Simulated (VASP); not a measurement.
A run of VASP 6.6.1 is set up as follows.

The input INCAR:

```
SYSTEM = ZnS
  PREC = Accurate
  ENCUT = 500
  EDIFF = 1E-8
  ISMEAR = 0
  SIGMA = 0.01
  LREAL = .False.
  LASPH = .True.
  NELM = 120
  ALGO = Normal
  ISIF = 2
  LWAVE = .False.
  LCHARG = .False.
  GGA = PE
  NBANDS = 16
  IBRION = 8
  NSW = 1
  LEPSILON = .True.
  GGA_COMPAT = .False.
```

File KPOINTS:

```
Automatic mesh
0
Gamma
  10 10 10
  0 0 0
```

The input POSCAR:

```
ZnS
1.0
    0.0000000000      2.7217981017      2.7217981017
    2.7217981017      0.0000000000      2.7217981017
    2.7217981017      2.7217981017      0.0000000000
Zn S
1 1
Direct
    0.2500000000      0.2500000000      0.2500000000
    0.0000000000      0.0000000000      0.0000000000
```

Potentials or basis: VASP PAW PBE potentials, release 64 (Zn, S).

Command:

```bash
$ cat potpaw_PBE.64/Zn/POTCAR potpaw_PBE.64/S/POTCAR > POTCAR
$ mpirun -np 1 vasp_std > vasp.out
```

Estimate the electronic dielectric tensor (diagonal).

5.95.

What does it give for the Born charges (mean of the diagonal)?

Zn +2.04; S -2.04 e.

What does it give for the highest phonon frequency at Γ, LO-TO splitting left out?

260 cm⁻¹.

Electronic dielectric tensor:
```
5.95 0.00 0.00
0.00 5.95 0.00
0.00 0.00 5.95
```

Timing: the PBE phonon run behind this needed 25 min of wall time on one MPI rank of Intel Xeon 8259CL. The host was shared, so the time is rough.
